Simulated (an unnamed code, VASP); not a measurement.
## Two plane-wave programs on MgO

File INCAR:

```
PREC = Accurate
ENCUT = 520
EDIFF = 1E-7
ISMEAR = 0
SIGMA = 0.05
LREAL = False
LASPH = True
NELM = 60
ALGO = Normal
ISIF = 2
LWAVE = False
LCHARG = False
GGA = CA
NBANDS = 26
```

Contents of KPOINTS:

```
regular mesh
0
Gamma
  6 6 6
```

File POSCAR:

```
MgO
1.0
    4.1607146133      0.0000000000      0.0000000000
    0.0000000000     -4.1607146133      0.0000000000
    0.0000000000      0.0000000000     -4.1607146133
Mg O
4 4
Direct
   -0.0176746333      1.0176746333      1.0749871186
    0.5000000000      0.5000000000      1.0000000000
    0.5000000000      1.0000000000      0.5000000000
    0.0000000000      0.5000000000      0.5000000000
    0.5000000000      0.0000000000      0.0000000000
    0.0000000000      0.5000000000      0.0000000000
    0.0000000000      0.0000000000      0.5000000000
    0.5000000000      0.5000000000      0.5000000000
```

Input for the unnamed code:

```yaml
crystal:
  lattice:
    - [4.1607146133, 0.0, 0.0]
    - [0.0, -4.1607146133, 0.0]
    - [0.0, 0.0, -4.1607146133]
  atoms:
    - { symbol: Mg, position: [-0.0176746333, 1.0176746333, 1.0749871186] }
    - { symbol: Mg, position: [0.5, 0.5, 1.0] }
    - { symbol: Mg, position: [0.5, 1.0, 0.5] }
    - { symbol: Mg, position: [0.0, 0.5, 0.5] }
    - { symbol: O, position: [0.5, 0.0, 0.0] }
    - { symbol: O, position: [0.0, 0.5, 0.0] }
    - { symbol: O, position: [0.0, 0.0, 0.5] }
    - { symbol: O, position: [0.5, 0.5, 0.5] }
basis:
  ecutwfc: 420
kpoints:
  mp_grid: { grid: [6, 6, 6] }
hamiltonian:
  xc: lda
  pseudopotentials: { kind: paw, paw: { folder: soft_1 } }
scf:
  occupations: { method: gaussian, width: 0.05 }
output:
  forces: true
  stress: true
  eigenvalues: true
  write_density: true
  write_potential: true
  elf: true
  volumetric_format: npy
```

Alike in both runs: task single point; functional LDA; k mesh 6 × 6 × 6; occupations gaussian, width 0.05 eV; no spin polarisation.

|  | VASP | unnamed code |
| --- | --- | --- |
| version | VASP 6.6.1 | unnamed code |
| potentials or method | VASP PAW LDA potentials, release 64 (Mg, O), cutoff 520 eV | scalar-relativistic, plane waves, PAW |
| valence electrons in the cell | 32 | 64 |

```csv
,VASP,unnamed code,unnamed code less VASP
gap on the k mesh at the Fermi level (eV),5.00,5.00,+0.003
least direct gap on the mesh (eV),5.00,5.00,+0.003
pressure (GPa),2.1,3.8,+1.65
"traceless stress, the component that is largest in VASP (GPa)",6.53,6.24,-0.294
rms of the force components (eV/Å),1.152,1.111,-0.0414
```

LDA's correlation is that of Perdew and Zunger in VASP and of Perdew and Wang (1992) in the unnamed code. Atom by atom the forces differ by 0.043 eV/Å (rms over components). VASP's potentials hold 32 valence electrons a cell and the unnamed code's 64, so a difference there can come from the potentials and not from the codes.

How long it took:

- unnamed code: 22 s of wall time on 2 threads of an Arm Neoverse N1, started by `dft run input.yaml --threads 2 --pin off --max-ram 4096MiB --backend cpu --events-out ev --progress --plain --runs-dir out`.

Each time is that of a single run on a host shared with other jobs, which can slow it. A run may also have computed things that aren't shown. The unnamed code was a development build.
